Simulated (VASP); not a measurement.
# C in VASP: a series of runs

Runs on C. Level: PBE. Tasks: single point.

All numbers are computed with VASP 6.6.1; they aren't measurements. Logs are shortened: lines on timing, memory, paths and dates and some standing lists are left out, and cuts for length are marked.

**1. The cell of the first run**

The cell holds a slab with vacuum, 2 atoms: a = 2.283 Å, b = 2.283 Å, c = 28.000 Å, α = 90.00°, β = 90.00°, γ = 120.00°.

**2. Single point, PBE**

Input file INCAR:

```
PREC     = Accurate       # precision mode
ENCUT    = 520            # plane-wave cutoff, eV
EDIFF    = 1E-6           # SCF threshold, eV
ISMEAR   = 0              # smearing method
SIGMA    = 0.1            # smearing width, eV
LREAL    = F              # projectors in reciprocal space
LASPH    = T              # aspherical terms in the spheres
NELM     = 120            # most SCF steps
ALGO     = Normal         # electronic algorithm
ISIF     = 2              # what is computed and relaxed
LWAVE    = F              # write WAVECAR
LCHARG   = F              # write CHGCAR
LDIPOL   = T            
IDIPOL   = 3            
DIPOL    = 0.5 0.5 0.500
GGA      = PE             # functional
NBANDS   = 11             # bands
GGA_COMPAT= F            
NELMDL   = -8
```

Input file KPOINTS:

```
regular mesh
0
Gamma
  21 21 1
```

Input file POSCAR:

```
C
1.0
    2.2830000000      0.0000000000      0.0000000000
   -1.1415000000      1.9771359968      0.0000000000
    0.0000000000      0.0000000000     28.0000000000
C
2
Direct
    0.3333333333      0.6666666667      0.5025535714
    0.6666666667      0.3333333333      0.4974464286
```

Potentials or basis: VASP PAW PBE potentials, release 64 (C).

Launch:

```sh
$ cat potpaw_PBE.64/C/POTCAR > POTCAR
$ mpirun -np 1 vasp_std > vasp.out
```

OUTCAR:

```text
PREC = Accurate
   ENCUT = 520
   EDIFF = 1E-6
   ISMEAR = 0
   LREAL = F
   LASPH = T
   NELM = 120
   ISIF = 2
   GGA = PE
   NELMDL = -8

 ion  position               nearest neighbor table
   1  0.333  0.667  0.503-   2 1.33   2 1.33   2 1.33
   2  0.667  0.333  0.497-   1 1.33   1 1.33   1 1.33

  LATTYP: Found a hexagonal cell.
 ALAT       =     2.2830000000
 C/A-ratio  =    12.2645641700

  Lattice vectors:

 A1 = (   2.2830000000,   0.0000000000,   0.0000000000)
 A2 = (  -1.1415000000,   1.9771359968,   0.0000000000)
 A3 = (   0.0000000000,   0.0000000000,  28.0000000000)

Analysis of symmetry for initial positions (statically):
=====================================================================
 Subroutine PRICEL returns:
 Original cell was already a primitive cell.

 Routine SETGRP: Setting up the symmetry group for a
 hexagonal supercell.

 Subroutine GETGRP returns: Found 12 space group operations
 (whereof 12 operations were pure point group operations)
 out of a pool of 24 trial point group operations.

The static configuration has the point symmetry D_3d.

Analysis of symmetry for dynamics (positions and initial velocities):
=====================================================================
 Subroutine PRICEL returns:
 Original cell was already a primitive cell.

 Routine SETGRP: Setting up the symmetry group for a
 hexagonal supercell.

 Subroutine GETGRP returns: Found 12 space group operations
 (whereof 12 operations were pure point group operations)
 out of a pool of 24 trial point group operations.

The dynamic configuration has the point symmetry D_3d.

 Subroutine INISYM returns: Found 12 space group operations
 (whereof 12 operations are pure point group operations),
 and found     1 'primitive' translations

----------------------------------------------------------------------------------------

                                     Primitive cell

  volume of cell :     126.3864

  direct lattice vectors                    reciprocal lattice vectors
     2.283000000  0.000000000  0.000000000     0.438020149  0.252891051  0.000000000
    -1.141500000  1.977135997  0.000000000     0.000000000  0.505782102  0.000000000
     0.000000000  0.000000000 28.000000000     0.000000000  0.000000000  0.035714286

  length of vectors
     2.283000000  2.283000000 28.000000000     0.505782102  0.505782102  0.035714286

  position of ions in fractional coordinates (direct lattice)
     0.333333333  0.666666667  0.502553571
     0.666666667  0.333333333  0.497446429

  ion indices of the primitive-cell ions
   primitive index   ion index
[... 91 lines left out ...]
   IALGO  =     38    algorithm
   IMIX   =      4    mixing-type and parameters
     AMIX     =   0.40;   BMIX     =  1.00
     AMIX_MAG =   1.60;   BMIX_MAG =  1.00
  volume/ion in A,a.u.               =      63.19       426.45
  Fermi-wavevector in a.u.,A,eV,Ry     =   0.652436  1.232925  5.791631  0.425673
  Thomas-Fermi vector in A             =   1.722356
   LORBIT       =      0    0 simple, 1 ext, 2 COOP (PROOUT), +10 PAW based schemes
   GGA     = PE    functional components
   LHFCALC =     F    Hartree Fock is set to
   AEXX    =    0.0000 exact exchange contribution
   IVDW    =     0    specifies the selected vdW correction
   LEPSILON=     F    determine dielectric tensor
   LRPA    =     F    only Hartree local field effects (RPA)
 non-spin polarized calculation
 Gauss-broadening in eV      SIGMA  =   0.10
  energy-cutoff  :      520.00
  volume of cell :      126.39
 maximum number of plane-waves:      3483
 NGX is ok and might be reduce to    18

 dipolmoment           0.000000      0.000000      0.000000 electrons x Angstroem

 number of electron       7.9999998 magnetization

 dipolmoment           0.000000      0.000000     -0.000000 electrons x Angstroem

 Free energy of the ion-electron system (eV)
  ---------------------------------------------------
  ext. energy  EPLUGINS =         0.00000000
  ---------------------------------------------------
  free energy    TOTEN  =       -17.37187238 eV

  energy without entropy =      -17.37136065  energy(sigma->0) =      -17.37161651

 E-fermi :  -2.3888     XC(G=0):  -1.6230

 val. band max:       -2.3887535125   @ k =   0.3333   0.3333   0.0000
 cond. band min:      -2.3887535084   @ k =   0.3333   0.3333   0.0000
 fundamental gap:      0.0000000042
 Fermi energy:        -2.3887535096

 k-point     1 :       0.0000    0.0000    0.0000
  band No.  band energies     occupation
      1     -23.7584      2.00000
      2     -11.5968      2.00000
      3      -4.9986      2.00000
      4      -4.9986      2.00000
      5       0.0160      0.00000
      6       0.9437      0.00000
      7       1.1837      0.00000
      8       1.5695      0.00000
      9       1.7938      0.00000
     10       2.5656      0.00000
     11       2.8878      0.00000
[... 309 lines left out ...]
 k-point    24 :       0.1905    0.0952    0.0000
  band No.  band energies     occupation
      1     -22.0538      2.00000
      2      -9.9176      2.00000
      3      -9.2402      2.00000
      4      -8.0775      2.00000
      5       2.2715      0.00000
      6       3.3552      0.00000
      7       3.6210      0.00000
      8       3.9998      0.00000
      9       4.1879      0.00000
     10       4.9852      0.00000
     11       5.1705      0.00000

 [... further k-points ...]

------------------------ aborting loop because EDIFF is reached ----------------------------------------

 vacuum level on the upper side and lower side of the slab       (xc-potential included)        -0.009        -0.009

  FORCE on cell =-STRESS in cart. coord.  units (eV):
  Direction    XX          YY          ZZ          XY          YZ          ZX
  --------------------------------------------------------------------------------------
  -------------------------------------------------------------------------------------
  Total       12.3140399     12.3140399     -0.3131359      0.0000000      0.0000000      0.0000000
  in kB      156.1027855    156.1027854     -3.9695648      0.0000000      0.0000000      0.0000000
  external PRESSURE =     102.7453354 kB  Pullay stress =       0.0000000 kB

 VOLUME and BASIS-vectors are now :
 -----------------------------------------------------------------------------
  energy-cutoff  :      520.00
  volume of cell :      126.39
      direct lattice vectors                 reciprocal lattice vectors
     2.283000000  0.000000000  0.000000000     0.438020149  0.252891051  0.000000000
    -1.141500000  1.977135997  0.000000000     0.000000000  0.505782102  0.000000000
     0.000000000  0.000000000 28.000000000     0.000000000  0.000000000  0.035714286

 POSITION                                       TOTAL-FORCE (eV/Angst)
 -----------------------------------------------------------------------------------
     -0.00000      1.31809     14.07150        -0.000000      0.000000     -2.084448
      1.14150      0.65905     13.92850         0.000000      0.000000      2.084448
 -----------------------------------------------------------------------------------
    total drift:                                0.000000     -0.000000      0.000000

  FREE ENERGIE OF THE ION-ELECTRON SYSTEM (eV)
  ---------------------------------------------------
  free  energy   TOTEN  =       -17.3718723825 eV

  energy  without entropy=      -17.3713606459  energy(sigma->0) =      -17.37161651

 vacuum level on the upper side and lower side of the slab         1.151         1.151
```

OSZICAR:

```text
N       E                     dE             d eps       ncg     rms          rms(c)
DAV:   1     0.554670885413E+02    0.55467E+02   -0.35256E+03  1176   0.520E+02
DAV:   2    -0.152438656018E+02   -0.70711E+02   -0.60598E+02  1517   0.114E+02
DAV:   3    -0.197049605720E+02   -0.44611E+01   -0.44508E+01  1591   0.376E+01
[... 16 lines left out ...]
DAV:  20    -0.173718599676E+02   -0.17626E-04   -0.27328E-07  1168   0.201E-03    0.477E-04
DAV:  21    -0.173718693003E+02   -0.93327E-05   -0.81000E-08  1252   0.105E-03    0.908E-04
DAV:  22    -0.173718704507E+02   -0.11505E-05   -0.76215E-09  1332   0.407E-04    0.194E-04
DAV:  23    -0.173718722880E+02   -0.18372E-05   -0.13172E-08  1187   0.472E-04    0.133E-04
DAV:  24    -0.173718723825E+02   -0.94482E-07   -0.69078E-10  1417   0.148E-04
   1 F= -.17371872E+02 E0= -.17371617E+02  d E =-.511737E-03
```

stdout:

```text
POSCAR found type information on POSCAR C
 POSCAR found :  1 types and       2 ions
 scaLAPACK will be used
 LDA part: xc-table for (Slater+PW92), standard interpolation
 POSCAR, INCAR and KPOINTS ok, starting setup
 FFT: planning ... GRIDC
 FFT: planning ... GRID_SOFT
 FFT: planning ... GRID
 WAVECAR not read
 entering main loop
```

It took 2.1 min on 1 thread of Intel Xeon (Emerald Rapids), shared host; peak memory 0.25 GiB.

What came out:

```yaml
Free_energy: -17.3719 eV
Largest_force: 2.084 eV/Å
Band_gap_on_the_k_mesh: zero (filled and empty bands touch)
```

Forces in eV/Å, atoms in the order of the input:
```
C    0.000  0.000 -2.084
C    0.000  0.000  2.084
```

**3. Single point, PBE**

This run uses another cell than the first one.

Input file INCAR:

```
PREC = Accurate ; ENCUT = 520
EDIFF = 1E-6 ; ISMEAR = 0
SIGMA = 0.1 ; LREAL = F
LASPH = T ; NELM = 120
ALGO = Normal ; ISIF = 2
LWAVE = F ; LCHARG = F
LDIPOL = T ; IDIPOL = 3
DIPOL = 0.5 0.5 0.500 ; GGA = PE
NBANDS = 11 ; GGA_COMPAT = F
NELMDL = -8
```

KPOINTS is that of step 2.

Input file POSCAR:

```
C
1.0
    2.5370000000      0.0000000000      0.0000000000
   -1.2685000000      2.1971064494      0.0000000000
    0.0000000000      0.0000000000     28.0000000000
C
2
Direct
    0.3333333333      0.6666666667      0.5127500000
    0.6666666667      0.3333333333      0.4872500000
```

Potentials or basis: VASP PAW PBE potentials, release 64 (C).

Launch:

```sh
$ cat potpaw_PBE.64/C/POTCAR > POTCAR
$ mpirun -np 1 vasp_std > vasp.out
```

It took 2.6 min on 1 thread of Intel Xeon (Emerald Rapids), shared host; peak memory 0.29 GiB.

It converged, with:

```
Free energy            : -14.1866 eV
Largest force          : 10.495 eV/Å
Band gap on the k mesh : zero (bands 4 and 5 overlap by 0.94 eV)
```

Forces on the atoms (eV/Å):
```
C     0.000   0.000 -10.495
C     0.000   0.000  10.495
```

Levels at points of the mesh, in eV from the Fermi level:
```tsv
k point	band 2	band 3	band 4	band 5	band 6	band 7
(0.00, 0.00, 0.00)	-6.55	0.40	0.40	0.75	4.69	4.86
```

The gap in the log of VASP goes by the Fermi energy; the results here count the filled bands.